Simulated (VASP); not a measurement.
# GaN (Cm) in VASP: further runs

The runs below take GaN through single point, with r2SCAN.

Everything below comes from runs of VASP 6.6.1. Logs are shortened: lines on timing, memory, paths and dates and some standing lists are left out, and cuts for length are marked.

**1. The cell of the first run**

It takes space group Cm (No. 8, monoclinic). Conventional cell: a = 5.513 Å, b = 3.183 Å, c = 10.408 Å, α = 90.00°, β = 95.07°, γ = 90.00°. Ga (site symmetry m) has 4 N at 1.95 Å within 2.6 Å. Within 2.6 Å of Ga (site symmetry m) lie 4 N at 1.95 Å. Within 2.6 Å of Ga (site symmetry m) lie 4 N at 1.95 to 2.16 Å. Within 2.6 Å of Ga (site symmetry m) lie 4 N at 1.95 Å. N (site symmetry m) has 4 Ga at 1.95 Å within 2.6 Å. N (site symmetry m) has 4 Ga at 1.95 Å within 2.6 Å. N (site symmetry m) has 4 Ga at 1.95 to 2.16 Å within 2.6 Å. Within 2.6 Å of N (site symmetry m) lie 4 Ga at 1.95 Å.

**2. Single point, r2SCAN**

POSCAR

```
GaN
1.0
   -3.1830984305      0.0000000000      0.0000000000
   -1.5915492152     -2.7566441035      0.0000000000
   -3.9787138831     -2.2971115315     10.3671924820
Ga N
4 4
Direct
    0.2035009832      0.2035009832      0.1558050524
   -0.2131490168     -0.2131490168      0.6558050524
   -0.0881406835     -0.0881406835      0.9058050524
    0.3285093165      0.3285093165      0.4058050524
   -0.3701343165     -0.3701343165      0.8441949476
    0.0465156835      0.0465156835      0.3441949476
    0.5881740168      0.5881740168      0.0941949476
    0.1715240168      0.1715240168      0.5941949476
```

INCAR.step1

```
SYSTEM = GaN
PREC = Accurate ; ENCUT = 520
ISMEAR = 0 ; SIGMA = 0.05
LREAL = .False. ; LASPH = .True.
NELM = 80 ; NBANDS = 46
GGA = PE ; ALGO = Normal
EDIFF = 1E-4 ; LWAVE = .True.
LCHARG = .False.
```

INCAR.step2

```
SYSTEM = GaN
PREC = Accurate ; ENCUT = 520
EDIFF = 1E-6 ; ISMEAR = 0
SIGMA = 0.05 ; LREAL = .False.
LASPH = .True. ; NELM = 80
ALGO = Normal ; ISIF = 2
LWAVE = .False. ; LCHARG = .False.
METAGGA = R2SCAN ; LMIXTAU = .True.
NBANDS = 46 ; ISTART = 1
```

KPOINTS

```
Automatic mesh
0
Gamma
  10 10 3
  0 0 0
```

Potentials or basis: VASP PAW PBE potentials, release 64 (Ga_d, N).

On the command line:

```sh
$ cat potpaw_PBE.64/Ga_d/POTCAR potpaw_PBE.64/N/POTCAR > POTCAR
$ cp INCAR.step1 INCAR
$ mpirun -np 1 vasp_std > vasp.out
$ cp INCAR.step2 INCAR
$ mpirun -np 1 vasp_std > vasp.out
```

OUTCAR:

```text
SYSTEM = GaN
   PREC = Accurate
   ENCUT = 520
   EDIFF = 1E-6
   ISMEAR = 0
   LREAL = .False.
   LASPH = .True.
   NELM = 80
   ISIF = 2
   METAGGA = R2SCAN
   ISTART = 1

 ion  position               nearest neighbor table
   1  0.204  0.204  0.156-   7 1.95   7 1.95   7 1.95   6 1.95
   2  0.787  0.787  0.656-   8 1.95   8 1.95   8 1.95   5 1.95
   3  0.912  0.912  0.906-   5 1.95   5 1.95   5 1.95   7 2.16
   4  0.329  0.329  0.406-   6 1.95   6 1.95   6 1.95   8 1.95
   5  0.630  0.630  0.844-   3 1.95   3 1.95   3 1.95   2 1.95
   6  0.047  0.047  0.344-   4 1.95   4 1.95   4 1.95   1 1.95
   7  0.588  0.588  0.094-   1 1.95   1 1.95   1 1.95   3 2.16
   8  0.172  0.172  0.594-   2 1.95   2 1.95   2 1.95   4 1.95

  LATTYP: Found a base centered monoclinic cell.
 ALAT       =     5.5132882070
 B/A-ratio  =     0.5773502692
 C/A-ratio  =     1.8877755934
 COS(beta)  =    -0.0883049874

  Lattice vectors:

 A1 = (  -3.1830984305,   0.0000000000,   0.0000000000)
 A2 = (  -1.5915492152,  -2.7566441035,   0.0000000000)
 A3 = (   0.7959337626,   0.4595325720,  10.3671924820)

Analysis of symmetry for initial positions (statically):
=====================================================================
 Subroutine PRICEL returns:
 Original cell was already a primitive cell.

 Routine SETGRP: Setting up the symmetry group for a
 base centered monoclinic supercell.

 Subroutine GETGRP returns: Found  2 space group operations
 (whereof  2 operations were pure point group operations)
 out of a pool of  4 trial point group operations.

The static configuration has the point symmetry C_1h.

Analysis of symmetry for dynamics (positions and initial velocities):
=====================================================================
 Subroutine PRICEL returns:
 Original cell was already a primitive cell.

 Routine SETGRP: Setting up the symmetry group for a
 base centered monoclinic supercell.

 Subroutine GETGRP returns: Found  2 space group operations
 (whereof  2 operations were pure point group operations)
 out of a pool of  4 trial point group operations.

The dynamic configuration has the point symmetry C_1h.

 Subroutine INISYM returns: Found  2 space group operations
 (whereof  2 operations are pure point group operations),
 and found     1 'primitive' translations

----------------------------------------------------------------------------------------

                                     Primitive cell

  volume of cell :      90.9687

  direct lattice vectors                    reciprocal lattice vectors
    -3.183098430  0.000000000  0.000000000    -0.314159308  0.181379961 -0.080378560
    -1.591549215 -2.756644104  0.000000000     0.000000000 -0.362759922 -0.080378560
    -3.978713883 -2.297111532 10.367192482     0.000000000  0.000000000  0.096458130

  length of vectors
     3.183098430  3.183098430 11.339557554     0.371558170  0.371558170  0.096458130

  position of ions in fractional coordinates (direct lattice)
     0.203500983  0.203500983  0.155805052
     0.786850983  0.786850983  0.655805052
     0.911859316  0.911859316  0.905805052
     0.328509317  0.328509317  0.405805052
     0.629865684  0.629865684  0.844194948
     0.046515683  0.046515683  0.344194948
     0.588174017  0.588174017  0.094194948
     0.171524017  0.171524017  0.594194948

  ion indices of the primitive-cell ions
   primitive index   ion index
                 1           1
                 2           2
                 3           3
                 4           4
                 5           5
                 6           6
                 7           7
                 8           8

----------------------------------------------------------------------------------------

 KPOINTS: Automatic mesh

Automatic generation of k-mesh.
 Grid dimensions read from file:
 generate k-points for:   10   10    3

 Generating k-lattice:

  Cartesian coordinates                     Fractional coordinates (reciprocal lattice)
    -0.031415931  0.018137996 -0.008037856     0.100000000 -0.000000000 -0.000000000
     0.000000000 -0.036275992 -0.008037856     0.000000000  0.100000000  0.000000000
     0.000000000  0.000000000  0.032152710     0.000000000  0.000000000  0.333333333

  Length of vectors
     0.037155817  0.037155817  0.032152710

  Shift w.r.t. Gamma in fractional coordinates (k-lattice)
     0.000000000  0.000000000  0.000000000

 Subroutine IBZKPT returns following result:
 ===========================================

 Found     86 irreducible k-points:

 Following reciprocal coordinates:
            Coordinates               Weight
  0.000000  0.000000  0.000000      1.000000
  0.100000 -0.000000 -0.000000      4.000000
  0.200000 -0.000000 -0.000000      4.000000
  0.300000  0.000000 -0.000000      4.000000
  0.400000  0.000000  0.000000      4.000000
  0.500000  0.000000 -0.000000      2.000000
[... 16 lines left out ...]
  0.300000  0.300000 -0.000000      2.000000
[... 45 lines left out ...]
   METAGGA = R2SCAN    functional components
   LHFCALC =     F    Hartree Fock is set to
   AEXX    =    0.0000 exact exchange contribution
   IVDW    =     0    specifies the selected vdW correction
   LEPSILON=     F    determine dielectric tensor
   LRPA    =     F    only Hartree local field effects (RPA)
 non-spin polarized calculation
 Gauss-broadening in eV      SIGMA  =   0.05
  energy-cutoff  :      520.00
  volume of cell :       90.97
 maximum number of plane-waves:      2470
   NGX = 11   NGY = 11   NGZ = 43

 number of electron      72.0000006 magnetization

 Free energy of the ion-electron system (eV)
  ---------------------------------------------------
  ext. energy  EPLUGINS =         0.00000000
  ---------------------------------------------------
  free energy    TOTEN  =       -86.81603970 eV

  energy without entropy =      -86.81603970  energy(sigma->0) =      -86.81603970

 E-fermi :   5.7055     XC(G=0): -12.6860

 val. band max:        5.4495179505   @ k =   0.0000   0.0000   0.0000
 cond. band min:       7.1720414761   @ k =   0.0000   0.0000   0.0000
 fundamental gap:      1.7225235255
 Fermi energy:         5.7055372608

 k-point     1 :       0.0000    0.0000    0.0000
  band No.  band energies     occupation
      1     -11.7152      2.00000
      2     -11.1666      2.00000
      3     -10.9751      2.00000
      4     -10.5374      2.00000
      5      -9.0936      2.00000
      6      -9.0438      2.00000
[... 38 lines left out ...]
     45      15.8094      0.00000
     46      15.9206      0.00000

 k-point     2 :       0.1000   -0.0000   -0.0000
  band No.  band energies     occupation
      1     -11.6158      2.00000
      2     -11.1189      2.00000
      3     -10.8951      2.00000
      4     -10.5037      2.00000
      5      -9.0806      2.00000
      6      -9.0319      2.00000
[... 38 lines left out ...]
     45      15.3276      0.00000
     46      16.1524      0.00000

 k-point     3 :       0.2000   -0.0000   -0.0000
  band No.  band energies     occupation
      1     -11.3616      2.00000
      2     -10.9770      2.00000
      3     -10.7251      2.00000
      4     -10.4186      2.00000
      5      -9.0462      2.00000
      6      -8.9987      2.00000
[... 38 lines left out ...]
     45      15.1599      0.00000
     46      15.9231      0.00000

 k-point     4 :       0.3000    0.0000   -0.0000
  band No.  band energies     occupation
      1     -11.0805      2.00000
      2     -10.7926      2.00000
      3     -10.5716      2.00000
      4     -10.3206      2.00000
      5      -9.0126      2.00000
      6      -8.9828      2.00000
[... 920 lines left out ...]
     45      14.3693      0.00000
     46      15.1957      0.00000

 k-point    23 :       0.3000    0.3000   -0.0000
  band No.  band energies     occupation
      1     -11.0645      2.00000
      2     -10.8190      2.00000
      3     -10.5659      2.00000
      4     -10.3286      2.00000
      5      -8.9626      2.00000
      6      -8.9563      2.00000
[... 38 lines left out ...]
     45      15.0398      0.00000
     46      15.9515      0.00000

 k-point    24 :       0.4000    0.3000    0.0000
  band No.  band energies     occupation
      1     -10.9483      2.00000
      2     -10.6977      2.00000
      3     -10.5067      2.00000
      4     -10.2781      2.00000
      5      -8.9731      2.00000
      6      -8.9206      2.00000
[... 38 lines left out ...]
     45      15.0206      0.00000
     46      15.4634      0.00000

 [... further k-points ...]

------------------------ aborting loop because EDIFF is reached ----------------------------------------

  FORCE on cell =-STRESS in cart. coord.  units (eV):
  Direction    XX          YY          ZZ          XY          YZ          ZX
  --------------------------------------------------------------------------------------
  -------------------------------------------------------------------------------------
  Total       -0.7365337     -0.2797692      1.3485978     -0.3955697     -2.0853615     -3.6119705
  in kB      -12.9721291     -4.9274078     23.7520492     -6.9669330    -36.7282306    -63.6154864
  external PRESSURE =       1.9508374 kB  Pullay stress =       0.0000000 kB

 VOLUME and BASIS-vectors are now :
 -----------------------------------------------------------------------------
  energy-cutoff  :      520.00
  volume of cell :       90.97
      direct lattice vectors                 reciprocal lattice vectors
    -3.183098430  0.000000000  0.000000000    -0.314159308  0.181379961 -0.080378560
    -1.591549215 -2.756644104  0.000000000     0.000000000 -0.362759922 -0.080378560
    -3.978713883 -2.297111532 10.367192482     0.000000000  0.000000000  0.096458130

 POSITION                                       TOTAL-FORCE (eV/Angst)
 -----------------------------------------------------------------------------------
     -1.59155     -0.91888      1.61526         0.083683      0.048315      0.245836
     -6.36620     -3.67553      6.79886         0.079283      0.045774     -0.216455
     -7.95775     -4.59441      9.39066         0.873425      0.504272      0.530425
     -3.18310     -1.83776      4.20706        -0.007188     -0.004150     -0.159112
     -6.36620     -3.67553      8.75193         0.472199      0.272624     -0.274410
     -1.59155     -0.91888      3.56834        -0.077383     -0.044677      0.183633
     -3.18310     -1.83776      0.97654        -1.440150     -0.831471     -0.438247
     -3.18310     -1.83776      6.16013         0.016131      0.009313      0.128330
 -----------------------------------------------------------------------------------
    total drift:                               -0.011633     -0.006716      0.037391

  FREE ENERGIE OF THE ION-ELECTRON SYSTEM (eV)
  ---------------------------------------------------
  free  energy   TOTEN  =       -86.8160396957 eV

  energy  without entropy=      -86.8160396957  energy(sigma->0) =      -86.81603970
```

Run time: 8.6 min. Hardware: 1 thread of Intel Xeon 6975P-C (Granite Rapids), shared host; peak memory 0.39 GiB.

Results:

```yaml
Free_energy: -86.8160 eV
Pressure: 0.2 GPa
Largest_force: 1.720 eV/Å
Band_gap_on_the_k_mesh: 1.72 eV, direct
```

Forces in eV/Å, atoms in the order of the input:
```
Ga   0.084  0.048  0.246
Ga   0.079  0.046 -0.216
Ga   0.873  0.504  0.530
Ga  -0.007 -0.004 -0.159
N    0.472  0.273 -0.274
N   -0.077 -0.045  0.184
N   -1.440 -0.831 -0.438
N    0.016  0.009  0.128
```

Caveat: the PAW data sets were made with another functional, which shifts forces and pressure a little.

**3. Single point, r2SCAN**

POSCAR

```
GaN
1.0
   -3.1830984305      0.0000000000      0.0000000000
   -1.5915492152     -2.7566441035      0.0000000000
   -2.3873238228     -1.3783220518     10.3671924820
Ga N
4 4
Direct
    0.2554308071      0.2554308071      0.1558050524
    0.0054308071      0.0054308071      0.6558050524
    0.2137641405      0.2137641405      0.9058050524
    0.4637641405      0.4637641405      0.4058050524
   -0.0887641405     -0.0887641405      0.8441949476
    0.1612358595      0.1612358595      0.3441949476
    0.6195691929      0.6195691929      0.0941949476
    0.3695691929      0.3695691929      0.5941949476
```

INCAR.step1

```
SYSTEM = GaN
ALGO     = Normal         ! electronic algorithm
EDIFF    = 1E-4           ! SCF threshold, eV
ENCUT    = 520            ! plane-wave cutoff, eV
GGA      = PE             ! functional
ISMEAR   = 0              ! smearing method
LASPH    = .TRUE.         ! aspherical terms in the spheres
LCHARG   = .FALSE.        ! write CHGCAR
LREAL    = .FALSE.        ! projectors in reciprocal space
LWAVE    = .TRUE.         ! write WAVECAR
NBANDS   = 46             ! bands
NELM     = 80             ! most SCF steps
PREC     = Accurate       ! precision mode
SIGMA    = 0.05           ! smearing width, eV
```

INCAR.step2

```
SYSTEM = GaN
ALGO     = Normal         ! electronic algorithm
EDIFF    = 1E-7           ! SCF threshold, eV
ENCUT    = 520            ! plane-wave cutoff, eV
ISIF     = 2              ! what is computed and relaxed
ISMEAR   = 0              ! smearing method
ISTART   = 1            
LASPH    = .TRUE.         ! aspherical terms in the spheres
LCHARG   = .FALSE.        ! write CHGCAR
LMIXTAU  = .TRUE.       
LREAL    = .FALSE.        ! projectors in reciprocal space
LWAVE    = .FALSE.        ! write WAVECAR
METAGGA  = R2SCAN         ! meta-GGA
NBANDS   = 46             ! bands
NELM     = 80             ! most SCF steps
PREC     = Accurate       ! precision mode
SIGMA    = 0.05           ! smearing width, eV
```

KPOINTS

```
k-points
0
G
  10 10 3
  0 0 0
```

Potentials or basis: VASP PAW PBE potentials, release 64 (Ga_d, N).

On the command line:

```sh
$ cat potpaw_PBE.64/Ga_d/POTCAR potpaw_PBE.64/N/POTCAR > POTCAR
$ cp INCAR.step1 INCAR
$ mpirun -np 1 vasp_std > vasp.out
$ cp INCAR.step2 INCAR
$ mpirun -np 1 vasp_std > vasp.out
```

Wall time 15 min (1 thread of AMD EPYC 9R45 (Zen 5), shared host); peak memory 0.37 GiB.

The run converged. Its results:

- Free energy: -86.2193 eV
- Pressure: -0.1 GPa
- Largest force: 0.883 eV/Å
- Band gap on the k mesh: 1.49 eV, direct

Forces on the atoms (eV/Å):
```
Ga  -0.464 -0.268  0.536
Ga  -0.081 -0.047 -0.307
Ga   0.310  0.179  0.146
Ga   0.002  0.001 -0.250
N   -0.491 -0.283 -0.227
N    0.061  0.035  0.290
N    0.689  0.398 -0.383
N   -0.026 -0.015  0.194
```

Stress tensor (GPa, compression positive):
```
-0.46  3.34  1.93
 3.34 -4.32  1.12
 1.93  1.12  4.43
```

Levels at points of the mesh, in eV from the valence-band top:
```tsv
k point	band 33	band 34	band 35	band 36	band 37	band 38	band 39	band 40
(0.00, 0.00, 0.00)	-0.59	-0.35	-0.25	0.00	1.49	3.96	4.39	4.62
(0.50, 0.00, 0.00)	-2.23	-2.07	-1.47	-0.65	2.74	4.38	5.26	5.85
(0.50, 0.50, 0.00)	-2.27	-2.07	-1.34	-1.31	2.79	4.48	5.16	5.47
```

Caveat: the PAW data sets were made with another functional, which shifts forces and pressure a little. r2SCAN opens gaps a little over a GGA but as a rule still falls short of measured ones.

**4. Single point, r2SCAN**

POSCAR

```
GaN
1.0
   -3.1830984305      0.0000000000      0.0000000000
   -1.5915492152     -2.7566441035      0.0000000000
   -0.7959337625     -0.4595325721     10.3671924820
Ga N
4 4
Direct
    0.3073606311      0.3073606311      0.1558050524
    0.2240106311      0.2240106311      0.6558050524
    0.5156689644      0.5156689644      0.9058050524
    0.5990189644      0.5990189644      0.4058050524
    0.1926060356      0.1926060356      0.8441949476
    0.2759560356      0.2759560356      0.3441949476
    0.6509643689      0.6509643689      0.0941949476
    0.5676143689      0.5676143689      0.5941949476
```

INCAR.step1

```
PREC = Accurate
ENCUT = 520
ISMEAR = 0
SIGMA = 0.05
LREAL = False
LASPH = True
NELM = 100
NBANDS = 46
GGA = PE
ALGO = Normal
EDIFF = 1E-4
LWAVE = True
LCHARG = False
```

INCAR.step2

```
PREC = Accurate
ENCUT = 520
EDIFF = 1E-7
ISMEAR = 0
SIGMA = 0.05
LREAL = False
LASPH = True
NELM = 100
ALGO = Normal
ISIF = 2
LWAVE = False
LCHARG = False
METAGGA = R2SCAN
LMIXTAU = True
NBANDS = 46
ISTART = 1
```

KPOINTS

```
Automatic mesh
0
Gamma
  10 10 3
```

On the command line:

```sh
$ cat potpaw_PBE.64/Ga_d/POTCAR potpaw_PBE.64/N/POTCAR > POTCAR
$ cp INCAR.step1 INCAR
$ mpirun -np 1 vasp_std > vasp.out
$ cp INCAR.step2 INCAR
$ mpirun -np 1 vasp_std > vasp.out
```

Run time: 27 min. Hardware: 1 thread of AMD EPYC 7R43 (Zen 3), shared host; peak memory 0.35 GiB.

Results (log left out):

```
Free energy            : -86.9128 eV
Pressure               : -0.1 GPa
Largest force          : 1.317 eV/Å
Band gap on the k mesh : 1.93 eV, direct
```

Forces on the atoms (eV/Å):
```
Ga   0.362  0.209  0.415
Ga  -0.025 -0.014 -0.154
Ga  -1.105 -0.638  0.324
Ga   0.008  0.005 -0.141
N   -0.051 -0.029  0.024
N    0.030  0.018  0.155
N    0.771  0.445 -0.732
N    0.009  0.005  0.111
```

Stress tensor (GPa, compression positive):
```
-2.13 -2.31  4.76
-2.31  0.53  2.75
 4.76  2.75  1.40
```

Levels at points of the mesh, in eV from the valence-band top:
```tsv
k point	band 34	band 35	band 36	band 37	band 38	band 39
(0.00, 0.00, 0.00)	-0.26	-0.07	0.00	1.93	4.31	4.59
(0.50, 0.00, 0.00)	-1.91	-1.54	-1.19	3.71	4.70	5.46
(0.50, 0.50, 0.00)	-2.07	-1.47	-1.16	3.86	5.08	5.41
```

Caveat: the PAW data sets were made with another functional, which shifts forces and pressure a little.

**5. The runs side by side**

| cell | gap on the mesh (eV) | pressure (GPa) | largest force (eV/Å) |
| --- | --- | --- | --- |
| a = 3.183, b = 3.183, c = 11.340 Å, angles 69.5, 69.5, 60.0°, 8 atoms | 1.72 | 0.2 | 1.72 |
| a = 3.183, b = 3.183, c = 10.727 Å, angles 77.1, 77.1, 60.0°, 8 atoms | 1.49 | -0.1 | 0.88 |
| a = 3.183, b = 3.183, c = 10.408 Å, angles 85.6, 85.6, 60.0°, 8 atoms | 1.93 | -0.1 | 1.32 |

Alike in all rows: task single point; level r2SCAN; potentials or basis VASP PAW PBE potentials, release 64 (Ga_d, N); no spin polarisation; k mesh 10 × 10 × 3; cutoff (eV) 520; smearing gaussian 0.05 eV.

Caveats: the PAW data sets were made with another functional, which shifts forces and pressure a little.

Absolute energies hang on the potentials; compare differences alone.
